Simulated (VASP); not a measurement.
# In (Fm-3m) in VASP: a series of runs

In is run at these levels: PBE, LDA; tasks: single point.

Everything below comes from runs of VASP 6.6.1. Logs are shortened: lines on timing, memory, paths and dates and some standing lists are left out, and cuts for length are marked.

## 1. The cell of the first run

Symmetry: Fm-3m, No. 225, cubic system. The conventional cell has a = 4.870 Å, b = 4.870 Å, c = 4.870 Å, α = 90.00°, β = 90.00°, γ = 90.00°. In (site symmetry m-3m) has 12 In at 3.44 Å within 4.5 Å.

## 2. Single point, PBE (volume scaled by 1.05)

The input, INCAR:

```
SYSTEM = In
PREC = Accurate
ENCUT = 520
EDIFF = 1E-6
ISMEAR = -1
SIGMA = 0.05
LREAL = .False.
LASPH = .True.
NELM = 100
ALGO = Normal
ISIF = 2
LWAVE = .False.
LCHARG = .False.
GGA = PE
NBANDS = 12
```

The input, KPOINTS:

```
regular mesh
0
Gamma
  15 15 15
  0 0 0
```

The input, POSCAR:

```
In
1.0
    0.0000000000      2.4348932417      2.4348932417
    2.4348932417      0.0000000000      2.4348932417
    2.4348932417      2.4348932417      0.0000000000
In
1
Direct
    0.0000000000      0.0000000000      0.0000000000
```

Potentials or basis: VASP PAW PBE potentials, release 64 (In_d).

Command:

```sh
$ cat potpaw_PBE.64/In_d/POTCAR > POTCAR
$ mpirun -np 1 vasp_std > vasp.out
```

OUTCAR:

```text
SYSTEM = In
   PREC = Accurate
   ENCUT = 520
   EDIFF = 1E-6
   ISMEAR = -1
   LREAL = .False.
   LASPH = .True.
   NELM = 100
   ISIF = 2
   GGA = PE

 ion  position               nearest neighbor table
   1  0.000  0.000  0.000-

  LATTYP: Found a face centered cubic cell.
 ALAT       =     4.8697864834

  Lattice vectors:

 A1 = (   0.0000000000,   2.4348932417,   2.4348932417)
 A2 = (   2.4348932417,   0.0000000000,   2.4348932417)
 A3 = (   2.4348932417,   2.4348932417,   0.0000000000)

Analysis of symmetry for initial positions (statically):
=====================================================================
 Subroutine PRICEL returns:
 Original cell was already a primitive cell.

 Routine SETGRP: Setting up the symmetry group for a
 face centered cubic supercell.

 Subroutine GETGRP returns: Found 48 space group operations
 (whereof 48 operations were pure point group operations)
 out of a pool of 48 trial point group operations.

The static configuration has the point symmetry O_h .

Analysis of symmetry for dynamics (positions and initial velocities):
=====================================================================
 Subroutine PRICEL returns:
 Original cell was already a primitive cell.

 Routine SETGRP: Setting up the symmetry group for a
 face centered cubic supercell.

 Subroutine GETGRP returns: Found 48 space group operations
 (whereof 48 operations were pure point group operations)
 out of a pool of 48 trial point group operations.

The dynamic configuration has the point symmetry O_h .

 Subroutine INISYM returns: Found 48 space group operations
 (whereof 48 operations are pure point group operations),
 and found     1 'primitive' translations

----------------------------------------------------------------------------------------

                                     Primitive cell

  volume of cell :      28.8715

  direct lattice vectors                    reciprocal lattice vectors
     0.000000000  2.434893242  2.434893242    -0.205347812  0.205347812  0.205347812
     2.434893242  0.000000000  2.434893242     0.205347812 -0.205347812  0.205347812
     2.434893242  2.434893242  0.000000000     0.205347812  0.205347812 -0.205347812

  length of vectors
     3.443459045  3.443459045  3.443459045     0.355672844  0.355672844  0.355672844

  position of ions in fractional coordinates (direct lattice)
     0.000000000  0.000000000  0.000000000

  ion indices of the primitive-cell ions
   primitive index   ion index
[... 75 lines left out ...]
   EDIFFG = 0.1E-04   stopping-criterion for IOM
   NSW    =      0    number of steps for IOM
   IBRION =     -1    ionic relax: 0-MD 1-quasi-New 2-CG
   NFREE  =      0    steps in history (QN), initial steepest desc. (CG)
   ISIF   =      2    stress and relaxation
   ISYM   =      2    0-nonsym 1-usesym 2-fastsym
   POTIM  = 0.5000    time-step for ionic-motion
   TEBEG  =    0.0;   TEEND  =   0.0 temperature during run
   PSTRESS=    0.0 pullay stress
   NELECT =      13.0000    total number of electrons
   NUPDOWN=      -1.0000    fix difference up-down
   EMIN   =  10.00;   EMAX   =-10.00  energy-range for DOS
   EFERMI =   0.00;   METHOD = LEGACY
   ISMEAR =    -1;   SIGMA  =   0.05  broadening in eV -4-tet -1-fermi 0-gaus
   EFERMI_NEDOS =   21; number of points for ismear=-14 and -15
   IALGO  =     38    algorithm
   IMIX   =      4    mixing-type and parameters
     AMIX     =   0.40;   BMIX     =  1.00
     AMIX_MAG =   1.60;   BMIX_MAG =  1.00
  volume/ion in A,a.u.               =      28.87       194.83
  Fermi-wavevector in a.u.,A,eV,Ry     =   1.254775  2.371182 21.421849  1.574462
  Thomas-Fermi vector in A             =   2.388564
   LORBIT       =      0    0 simple, 1 ext, 2 COOP (PROOUT), +10 PAW based schemes
   GGA     = PE    functional components
   LHFCALC =     F    Hartree Fock is set to
   AEXX    =    0.0000 exact exchange contribution
   IVDW    =     0    specifies the selected vdW correction
   LEPSILON=     F    determine dielectric tensor
   LRPA    =     F    only Hartree local field effects (RPA)
 non-spin polarized calculation
  energy-cutoff  :      520.00
  volume of cell :       28.87
 maximum number of plane-waves:       794
 NGX is ok and might be reduce to    28
   NGX = 13   NGY = 13   NGZ = 13

 number of electron      13.0000001 magnetization

 Free energy of the ion-electron system (eV)
  ---------------------------------------------------
  ext. energy  EPLUGINS =         0.00000000
  ---------------------------------------------------
  free energy    TOTEN  =        -2.55409044 eV

  energy without entropy =       -2.54914887  energy(sigma->0) =       -2.55161966

 E-fermi :   6.4089     XC(G=0):  -9.7935

 val. band max:        6.3701125548   @ k =  -0.4667   0.4000   0.0667
 cond. band min:       6.4387206586   @ k =  -0.3333   0.0667   0.0000
 fundamental gap:      0.0686081038
 Fermi energy:         6.4088988057

 k-point     1 :       0.0000    0.0000    0.0000
  band No.  band energies     occupation
      1      -8.0903      2.00000
      2      -8.0903      2.00000
      3      -8.0903      2.00000
      4      -7.9605      2.00000
      5      -7.9605      2.00000
      6      -2.4368      2.00000
      7      16.1550      0.00000
      8      16.1550      0.00000
      9      16.1550      0.00000
     10      17.7575      0.00000
     11      19.6535      0.00000
     12      19.6535      0.00000
[... 331 lines left out ...]
 k-point    24 :       0.2000    0.1333    0.0000
  band No.  band energies     occupation
      1      -8.1261      2.00000
      2      -8.0303      2.00000
      3      -8.0268      2.00000
      4      -7.9976      2.00000
      5      -7.9305      2.00000
      6      -1.6230      2.00000
      7      12.4652      0.00000
      8      13.6672      0.00000
      9      14.5321      0.00000
     10      16.3099      0.00000
     11      17.5550      0.00000
     12      21.9391      0.00000

 [... further k-points ...]
[... 5 lines left out ...]
  --------------------------------------------------------------------------------------
  -------------------------------------------------------------------------------------
  Total       -0.2746656     -0.2746656     -0.2746656     -0.0000000      0.0000000      0.0000000
  in kB      -15.2421123    -15.2421123    -15.2421123     -0.0000000      0.0000000      0.0000000
  external PRESSURE =     -15.2421123 kB  Pullay stress =       0.0000000 kB

 VOLUME and BASIS-vectors are now :
 -----------------------------------------------------------------------------
  energy-cutoff  :      520.00
  volume of cell :       28.87
      direct lattice vectors                 reciprocal lattice vectors
     0.000000000  2.434893242  2.434893242    -0.205347812  0.205347812  0.205347812
     2.434893242  0.000000000  2.434893242     0.205347812 -0.205347812  0.205347812
     2.434893242  2.434893242  0.000000000     0.205347812  0.205347812 -0.205347812

 POSITION                                       TOTAL-FORCE (eV/Angst)
 -----------------------------------------------------------------------------------
      0.00000      0.00000      0.00000         0.000000      0.000000     -0.000000
 -----------------------------------------------------------------------------------
    total drift:                               -0.000000     -0.000000     -0.000000

  FREE ENERGIE OF THE ION-ELECTRON SYSTEM (eV)
  ---------------------------------------------------
  free  energy   TOTEN  =        -2.5540904368 eV

  energy  without entropy=       -2.5491488739  energy(sigma->0) =       -2.55161966
```

stdout:

```text
POSCAR found type information on POSCAR In
 POSCAR found :  1 types and       1 ions
 scaLAPACK will be used
 LDA part: xc-table for (Slater+PW92), standard interpolation
 POSCAR, INCAR and KPOINTS ok, starting setup
 FFT: planning ... GRIDC
 FFT: planning ... GRID_SOFT
 FFT: planning ... GRID
 WAVECAR not read
 entering main loop
```

Run time: 52 s. Hardware: 1 thread of Intel Xeon Platinum 8259CL at 2.50GHz (Skylake/Cascade Lake), shared host; peak memory 0.18 GiB.

What came out:

* Free energy: -2.5541 eV
* Pressure: -1.5 GPa

Caveat: the cell differs from its parent crystal (volume scaled by 1.05); spin-orbit coupling is left out, which moves the levels of the heavy elements.

## 3. Single point, PBE

This run uses another cell than the first one, of 27.50 Å³/atom, 0.952 times its volume.

The input, INCAR:

```
SYSTEM = In
ALGO = Normal
EDIFF = 1E-6
ENCUT = 520
GGA = PE
ISIF = 2
ISMEAR = -1
LASPH = .TRUE.
LCHARG = .FALSE.
LREAL = .FALSE.
LWAVE = .FALSE.
NBANDS = 12
NELM = 80
PREC = Accurate
SIGMA = 0.05
```

The input, KPOINTS:

```
k-points
0
G
  15 15 15
  0 0 0
```

The input, POSCAR:

```
In
1.0
    0.0000000000      2.3956139017      2.3956139017
    2.3956139017      0.0000000000      2.3956139017
    2.3956139017      2.3956139017      0.0000000000
In
1
Direct
    0.0000000000      0.0000000000      0.0000000000
```

Potentials or basis: VASP PAW PBE potentials, release 64 (In_d).

Command:

```sh
$ cat potpaw_PBE.64/In_d/POTCAR > POTCAR
$ mpirun -np 1 vasp_std > vasp.out
```

OUTCAR:

```text
SYSTEM = In
   EDIFF = 1E-6
   ENCUT = 520
   GGA = PE
   ISIF = 2
   ISMEAR = -1
   LASPH = .TRUE.
   LREAL = .FALSE.
   NELM = 80
   PREC = Accurate

 ion  position               nearest neighbor table
   1  0.000  0.000  0.000-

  LATTYP: Found a face centered cubic cell.
 ALAT       =     4.7912278034

  Lattice vectors:

 A1 = (   0.0000000000,   2.3956139017,   2.3956139017)
 A2 = (   2.3956139017,   0.0000000000,   2.3956139017)
 A3 = (   2.3956139017,   2.3956139017,   0.0000000000)

Analysis of symmetry for initial positions (statically):
=====================================================================
 Subroutine PRICEL returns:
 Original cell was already a primitive cell.

 Routine SETGRP: Setting up the symmetry group for a
 face centered cubic supercell.

 Subroutine GETGRP returns: Found 48 space group operations
 (whereof 48 operations were pure point group operations)
 out of a pool of 48 trial point group operations.

The static configuration has the point symmetry O_h .

Analysis of symmetry for dynamics (positions and initial velocities):
[... 166 lines left out ...]
      1      -7.6159      2.00000
      2      -7.6159      2.00000
      3      -7.6159      2.00000
      4      -7.4668      2.00000
      5      -7.4668      2.00000
      6      -2.2366      2.00000
      7      17.0990      0.00000
      8      17.0990      0.00000
      9      17.0990      0.00000
     10      18.3826      0.00000
     11      20.5515      0.00000
     12      20.5515      0.00000
[... 331 lines left out ...]
 k-point    24 :       0.2000    0.1333    0.0000
  band No.  band energies     occupation
      1      -7.6577      2.00000
      2      -7.5478      2.00000
      3      -7.5437      2.00000
      4      -7.5105      2.00000
      5      -7.4327      2.00000
      6      -1.3894      2.00000
      7      13.2317      0.00000
      8      14.4610      0.00000
      9      15.4396      0.00000
     10      17.0534      0.00000
     11      18.2867      0.00000
     12      22.8707      0.00000

 [... further k-points ...]

------------------------ aborting loop because EDIFF is reached ----------------------------------------

  FORCE on cell =-STRESS in cart. coord.  units (eV):
  Direction    XX          YY          ZZ          XY          YZ          ZX
  --------------------------------------------------------------------------------------
  -------------------------------------------------------------------------------------
  Total       -0.0078236     -0.0078236     -0.0078236      0.0000000      0.0000000      0.0000000
  in kB       -0.4558667     -0.4558667     -0.4558667      0.0000000      0.0000000      0.0000000
  external PRESSURE =      -0.4558667 kB  Pullay stress =       0.0000000 kB

 VOLUME and BASIS-vectors are now :
 -----------------------------------------------------------------------------
  energy-cutoff  :      520.00
  volume of cell :       27.50
      direct lattice vectors                 reciprocal lattice vectors
     0.000000000  2.395613902  2.395613902    -0.208714768  0.208714768  0.208714768
     2.395613902  0.000000000  2.395613902     0.208714768 -0.208714768  0.208714768
     2.395613902  2.395613902  0.000000000     0.208714768  0.208714768 -0.208714768

 POSITION                                       TOTAL-FORCE (eV/Angst)
 -----------------------------------------------------------------------------------
      0.00000      0.00000      0.00000         0.000000      0.000000     -0.000000
 -----------------------------------------------------------------------------------
    total drift:                               -0.000000     -0.000000     -0.000000

  FREE ENERGIE OF THE ION-ELECTRON SYSTEM (eV)
  ---------------------------------------------------
  free  energy   TOTEN  =        -2.5604555251 eV

  energy  without entropy=       -2.5552426285  energy(sigma->0) =       -2.55784908
```

OSZICAR:

```text
N       E                     dE             d eps       ncg     rms          rms(c)
DAV:   1     0.786040948217E+02    0.78604E+02   -0.62753E+03  2912   0.135E+03
DAV:   2     0.124842649977E+01   -0.77356E+02   -0.75484E+02  2972   0.292E+02
DAV:   3    -0.249160590286E+01   -0.37400E+01   -0.37278E+01  3496   0.642E+01
DAV:   4    -0.258029166000E+01   -0.88686E-01   -0.88661E-01  3648   0.988E+00
DAV:   5    -0.258442126786E+01   -0.41296E-02   -0.41295E-02  4016   0.185E+00    0.205E+00
DAV:   6    -0.256437055375E+01    0.20051E-01   -0.32981E-02  3672   0.362E+00    0.103E+00
DAV:   7    -0.256064494481E+01    0.37256E-02   -0.10539E-02  3784   0.188E+00    0.236E-01
DAV:   8    -0.256044781873E+01    0.19713E-03   -0.83798E-04  4024   0.479E-01    0.302E-02
DAV:   9    -0.256045455192E+01   -0.67332E-05   -0.11541E-05  3896   0.471E-02    0.141E-02
DAV:  10    -0.256045552509E+01   -0.97317E-06   -0.13721E-06  3328   0.115E-02
   1 F= -.25604555E+01 E0= -.25578491E+01  d E =-.521290E-02
```

stdout:

```text
POSCAR found type information on POSCAR In
 POSCAR found :  1 types and       1 ions
 scaLAPACK will be used
 LDA part: xc-table for (Slater+PW92), standard interpolation
 POSCAR, INCAR and KPOINTS ok, starting setup
 FFT: planning ... GRIDC
 FFT: planning ... GRID_SOFT
 FFT: planning ... GRID
 WAVECAR not read
 entering main loop
```

Run time: 14 s. Hardware: 1 thread of Intel Xeon 6975P-C (Granite Rapids), shared host; peak memory 0.17 GiB.

What came out:

```yaml
Free_energy: -2.5605 eV
Pressure: 0.0 GPa
```

Levels at points of the mesh, in eV from the Fermi level:
```csv
k point,band 2,band 3,band 4,band 5,band 6,band 7,band 8,band 9,band 10,band 11
"(0.00, 0.00, 0.00)",-14.55,-14.55,-14.40,-14.40,-9.17,10.16,10.16,10.16,11.45,13.61
```

Caveat: spin-orbit coupling is left out, which moves the levels of the heavy elements.

[end of part 1 of 2]
